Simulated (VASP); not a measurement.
# Cr (Im-3m) in VASP: further runs, part 2 of 2

VASP 6.6.1. Earlier steps stand in the parts before.

## 4. Relaxation of cell and atoms, revPBE

This run uses another cell than the first one, of 11.99 Å³/atom, 1.022 times its volume.

Contents of INCAR:

```
PREC = Accurate
ENCUT = 600
EDIFF = 1E-7
ISMEAR = -1
SIGMA = 0.1
LREAL = False
LASPH = True
NELM = 80
ALGO = Normal
ISIF = 3
LWAVE = False
LCHARG = False
GGA = RE
IBRION = 2
NSW = 80
EDIFFG = -0.01
```

Contents of KPOINTS:

```
regular mesh
0
Gamma
  15 15 15
```

Contents of POSCAR:

```
Cr
1.0
   -1.4419500000      1.4419500000      1.4419500000
    1.4419500000     -1.4419500000      1.4419500000
    1.4419500000      1.4419500000     -1.4419500000
Cr
1
Direct
    0.0000000000      0.0000000000      0.0000000000
```

Potentials or basis: VASP PAW PBE potentials, release 64 (Cr_pv).

The run is started by

```
$ cat potpaw_PBE.64/Cr_pv/POTCAR > POTCAR
$ mpirun -np 1 vasp_std > vasp.out
```

OUTCAR:

```text
PREC = Accurate
   ENCUT = 600
   EDIFF = 1E-7
   ISMEAR = -1
   LREAL = False
   LASPH = True
   NELM = 80
   ISIF = 3
   GGA = RE
   IBRION = 2
   NSW = 80
   EDIFFG = -0.01

 ion  position               nearest neighbor table
   1  0.000  0.000  0.000-

  LATTYP: Found a body centered cubic cell.
 ALAT       =     2.8839000000

  Lattice vectors:

 A1 = (  -1.4419500000,   1.4419500000,   1.4419500000)
 A2 = (   1.4419500000,  -1.4419500000,   1.4419500000)
 A3 = (   1.4419500000,   1.4419500000,  -1.4419500000)

Analysis of symmetry for initial positions (statically):
=====================================================================
 Subroutine PRICEL returns:
 Original cell was already a primitive cell.

 Routine SETGRP: Setting up the symmetry group for a
 body centered cubic supercell.

 Subroutine GETGRP returns: Found 48 space group operations
 (whereof 48 operations were pure point group operations)
 out of a pool of 48 trial point group operations.

The static configuration has the point symmetry O_h .

Analysis of symmetry for dynamics (positions and initial velocities):
=====================================================================
 Subroutine PRICEL returns:
 Original cell was already a primitive cell.

 Routine SETGRP: Setting up the symmetry group for a
 body centered cubic supercell.

 Subroutine GETGRP returns: Found 48 space group operations
 (whereof 48 operations were pure point group operations)
 out of a pool of 48 trial point group operations.

The dynamic configuration has the point symmetry O_h .

 Subroutine INISYM returns: Found 48 space group operations
 (whereof 48 operations are pure point group operations),
 and found     1 'primitive' translations

----------------------------------------------------------------------------------------

                                     Primitive cell

  volume of cell :      11.9925
[... 126 lines left out ...]

 number of electron      11.9999992 magnetization

 Free energy of the ion-electron system (eV)
  ---------------------------------------------------
  ext. energy  EPLUGINS =         0.00000000
  ---------------------------------------------------
  free energy    TOTEN  =        -9.10528469 eV

  energy without entropy =       -9.07627822  energy(sigma->0) =       -9.09078145

------------------------ aborting loop because EDIFF is reached ----------------------------------------

  FORCE on cell =-STRESS in cart. coord.  units (eV):
  Direction    XX          YY          ZZ          XY          YZ          ZX
  --------------------------------------------------------------------------------------
  -------------------------------------------------------------------------------------
  Total       -0.4195267     -0.4195267     -0.4195267     -0.0000000      0.0000000      0.0000000
  in kB      -56.0479289    -56.0479289    -56.0479289     -0.0000000      0.0000000      0.0000000
  external PRESSURE =     -56.0479289 kB  Pullay stress =       0.0000000 kB
[... 57 lines left out ...]
--------------------------------------- Ionic step        3  -------------------------------------------

 number of electron      11.9999993 magnetization

 Free energy of the ion-electron system (eV)
  ---------------------------------------------------
  ext. energy  EPLUGINS =         0.00000000
  ---------------------------------------------------
  free energy    TOTEN  =        -9.11039637 eV

  energy without entropy =       -9.08204746  energy(sigma->0) =       -9.09622191

 E-fermi :  10.8552     XC(G=0): -13.5091

 val. band max:       10.8467479566   @ k =  -0.3333   0.4000   0.2667
 cond. band min:      10.8708618214   @ k =   0.0667   0.0667   0.0667
 fundamental gap:      0.0241138648
 Fermi energy:        10.8552499490

 k-point     1 :       0.0000    0.0000    0.0000
  band No.  band energies     occupation
      1     -31.9263      2.00000
      2     -31.9263      2.00000
      3     -31.9263      2.00000
      4       3.0468      2.00000
      5       9.9741      1.99970
      6       9.9741      1.99970
      7       9.9741      1.99970
      8      12.0028      0.00002
      9      12.0028      0.00002
     10      18.0091      0.00000
[... 287 lines left out ...]
 k-point    24 :       0.4000    0.2000   -0.0000
  band No.  band energies     occupation
      1     -32.6908      2.00000
      2     -32.3249      2.00000
      3     -32.0131      2.00000
      4       7.3763      2.00000
      5       8.5520      2.00000
      6       9.7450      1.99997
      7      11.9478      0.00004
      8      12.5746      0.00000
      9      16.4686      0.00000
     10      17.9953      0.00000

 [... further k-points ...]

------------------------ aborting loop because EDIFF is reached ----------------------------------------

  FORCE on cell =-STRESS in cart. coord.  units (eV):
  Direction    XX          YY          ZZ          XY          YZ          ZX
  --------------------------------------------------------------------------------------
  -------------------------------------------------------------------------------------
  Total       -0.0034727     -0.0034727     -0.0034727      0.0000000     -0.0000000      0.0000000
  in kB       -0.4751562     -0.4751562     -0.4751562      0.0000000     -0.0000000      0.0000000
  external PRESSURE =      -0.4751562 kB  Pullay stress =       0.0000000 kB
[... 16 lines left out ...]
  FREE ENERGIE OF THE ION-ELECTRON SYSTEM (eV)
  ---------------------------------------------------
  free  energy   TOTEN  =        -9.1103963674 eV

  energy  without entropy=       -9.0820474579  energy(sigma->0) =       -9.09622191

 reached required accuracy - stopping structural energy minimisation
```

OSZICAR:

```text
N       E                     dE             d eps       ncg     rms          rms(c)
DAV:   1     0.828444406675E+02    0.82844E+02   -0.81048E+03  2400   0.158E+03
DAV:   2    -0.926182292009E+01   -0.92106E+02   -0.89517E+02  2438   0.343E+02
DAV:   3    -0.107678083487E+02   -0.15060E+01   -0.14717E+01  2610   0.523E+01
[... 26 lines left out ...]
DAV:   3    -0.911222736197E+01    0.69799E-02   -0.19460E-02  2502   0.228E+00    0.386E-01
DAV:   4    -0.911040577945E+01    0.18216E-02   -0.30496E-03  2416   0.855E-01    0.647E-02
DAV:   5    -0.911040122231E+01    0.45571E-05   -0.42166E-05  2560   0.979E-02    0.325E-02
DAV:   6    -0.911039640789E+01    0.48144E-05   -0.25864E-06  2488   0.234E-02    0.166E-03
DAV:   7    -0.911039636736E+01    0.40535E-07   -0.37332E-08  1570   0.294E-03
   3 F= -.91103964E+01 E0= -.90962219E+01  d E =-.511167E-02
```

Wall time 15 s (1 thread of Intel Xeon 6975P-C (Granite Rapids), shared host); peak memory 0.14 GiB.

Results:

```
Free energy                            : -9.1104 eV
Relaxed volume                         : 11.71 Å³/atom
Relaxed cell                           : a = 2.478 Å, b = 2.478 Å, c = 2.478 Å, α = 109.47°, β = 109.47°, γ = 109.47°
Space group after relaxing (to 0.05 Å) : Im-3m (No. 229)
Energy gained by relaxing              : 5.1 meV/atom
Ionic steps                            : 3
Pressure after relaxing                : 0.0 GPa
Band gap on the k mesh                 : zero (band 6 reaches 13.13 eV, above the bottom of band 7 at 9.97 eV)
```

Step by step:
```csv
step,energy change (eV),largest force (eV/Å),pressure (GPa),volume (Å³)
1,0.0000,0.0000,-5.60,11.99
2,0.0077,0.0000,9.90,11.28
3,-0.0051,0.0000,-0.05,11.71
```

Final structure:
```cif
data_structure
_symmetry_space_group_name_H-M 'P 1'
_symmetry_Int_Tables_number 1
_cell_length_a 2.4777
_cell_length_b 2.4777
_cell_length_c 2.4777
_cell_angle_alpha 109.471
_cell_angle_beta 109.471
_cell_angle_gamma 109.471
_cell_volume 11.71
loop_
_atom_site_label
_atom_site_type_symbol
_atom_site_fract_x
_atom_site_fract_y
_atom_site_fract_z
_atom_site_occupancy
Cr1 Cr 0.00000 0.00000 0.00000 1
```

Caveat: the PAW data sets were made with another functional, which shifts forces and pressure a little; the run has no spin polarisation.

## 5. Single point, revPBE, collinear spin, antiferromagnetic start

This run uses another cell than the first one: it holds 2 atoms, not 1.

Contents of INCAR:

```
ALGO = Normal
EDIFF = 1E-6
ENCUT = 520
GGA = RE
ISIF = 2
ISMEAR = -1
ISPIN = 2
LASPH = True
LCHARG = True
LELF = True
LMAXMIX = 4
LORBIT = 11
LREAL = False
LVHAR = True
LWAVE = False
MAGMOM = 1.5 -1.5
NBANDS = 23
NELM = 150
PREC = Accurate
SIGMA = 0.05
```

Contents of KPOINTS:

```
k-points
0
Gamma
  11 11 11
```

Contents of POSCAR:

```
Cr
1.0
    2.8917791074      0.0000000000      0.0000000000
    0.0000000000      2.8917791074      0.0000000000
    0.0000000000      0.0000000000      2.8917791074
Cr
2
Direct
    0.0000000000      0.0000000000      0.0000000000
    0.5000000000      0.5000000000      0.5000000000
```

The run is started by

```
$ cat potpaw_PBE.64/Cr_pv/POTCAR > POTCAR
$ mpirun -np 1 vasp_std > vasp.out
```

Wall time 67 s (1 thread of Intel Xeon 8259CL, shared host); peak memory 0.17 GiB.

It converged, with:

| Property | Result |
| --- | --- |
| Free energy | -18.2685 eV |
| Pressure | 0.1 GPa |
| Band gap on the k mesh | zero (filled and empty bands overlap) |
| Net moment | 0.00 μB per cell |
| Site moments | Cr +1.39, -1.39 μB |
| Valence electrons inside the program's atomic spheres | Cr 10.97 |

Levels at points of the mesh, in eV from the Fermi level:
Spin up:
```tsv
k point	band 9	band 10	band 11	band 12	band 13	band 14	band 15	band 16
(0.00, 0.00, 0.00)	-3.99	-0.87	-0.87	-0.87	1.28	1.28	2.62	2.62
```
Spin down:
```
           k point  band 10  band 11  band 12  band 13  band 14  band 15
(0.00, 0.00, 0.00)    -0.87    -0.87    -0.87     1.28     1.28     2.62
```

Caveat: the PAW data sets were made with another functional, which shifts forces and pressure a little.

## 6. Overview

| task | spin | cell | k mesh | cutoff (eV) | smearing | gap on the mesh (eV) | pressure (GPa) |
| --- | --- | --- | --- | --- | --- | --- | --- |
| single point | off | a = 2.479 Å, angles 109.5°, 1 atom | 8 × 8 × 8 | 520 | fermi-dirac 0.1 eV | none | 0.0 |
| single point | off | a = 2.479 Å, angles 109.5°, 1 atom | 15 × 15 × 15 | 520 | fermi-dirac 0.1 eV | none | -0.4 |
| relaxation of cell and atoms | off | relaxed from a = 2.498 Å, angles 109.5°, 1 atom | 15 × 15 × 15 | 600 | fermi-dirac 0.1 eV | none | 0.0 |
| single point | collinear, antiferromagnetic start | a = 2.892 Å, 2 atoms | 11 × 11 × 11 | 520 | fermi-dirac 0.05 eV | none | 0.1 |

Alike in all rows: level revPBE; potentials or basis VASP PAW PBE potentials, release 64 (Cr_pv).

Caveats: some runs use coarse meshes; the PAW data sets were made with another functional, which shifts forces and pressure a little.

Total energies depend on the potentials used, so only differences within one code and one set of settings carry meaning.
